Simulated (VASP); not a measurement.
# Ge: single point with PBEsol

The system is Ge.

```xyz
2
Lattice="0.0435 2.8729 2.8729 2.8729 0.0435 2.8729 2.8729 2.8729 0.0435" Properties=species:S:1:pos:R:3 pbc="T T T"
Ge    0.0056    0.0056    0.0056
Ge    1.4417    1.4417    1.4417
```

```
Program                : VASP 6.6.1
Task                   : single point
Functional             : PBEsol
Potentials or basis    : VASP PAW PBE potentials, release 64 (Ge_d)
Cutoff                 : 500 eV
k mesh                 : 12 × 12 × 12
Occupations            : gaussian, width 0.01 eV
Spin                   : no spin polarisation
Dipole correction      : no
Further INCAR settings : ALGO = Normal; EDIFF = 1e-06; NBANDS = 21
```

The pressure is -1.2 GPa, the largest force is 0.007 eV/Å and the band gap on the k mesh is zero (bands 14 and 15 overlap by 0.09 eV).

Forces in eV/Å, atoms in the order of the input:
```
Ge  -0.004 -0.004 -0.004
Ge   0.004  0.004  0.004
```

Stress tensor (GPa, compression positive):
```
-1.24 -0.88 -0.88
-0.88 -1.24 -0.88
-0.88 -0.88 -1.24
```

Levels at points of the mesh, in eV from the Fermi level:
```csv
k point,band 10,band 11,band 12,band 13,band 14,band 15,band 16,band 17,band 18,band 19
"(0.00, 0.00, 0.00)",-24.46,-12.59,-0.21,-0.10,0.10,0.10,2.43,2.63,2.63,6.20
"(0.50, 0.00, 0.00)",-24.43,-10.51,-7.48,-1.43,-1.33,0.00,3.66,3.74,6.94,10.21
"(0.50, 0.50, 0.00)",-24.41,-8.82,-8.75,-3.06,-2.89,0.61,0.84,9.27,9.32,11.30
"(0.50, 0.50, 0.50)",-24.42,-10.66,-7.51,-1.22,-1.22,0.31,3.83,3.83,7.12,10.21
```

It took 4.4 min on 1 thread of Intel(R) Xeon(R) Processor (Emerald Rapids), with other jobs on the host, peak memory 0.27 GiB.

Caveat: semilocal functionals underestimate gaps, and a narrow one can read as zero; the PAW data sets were made with another functional, which shifts forces and pressure a little.
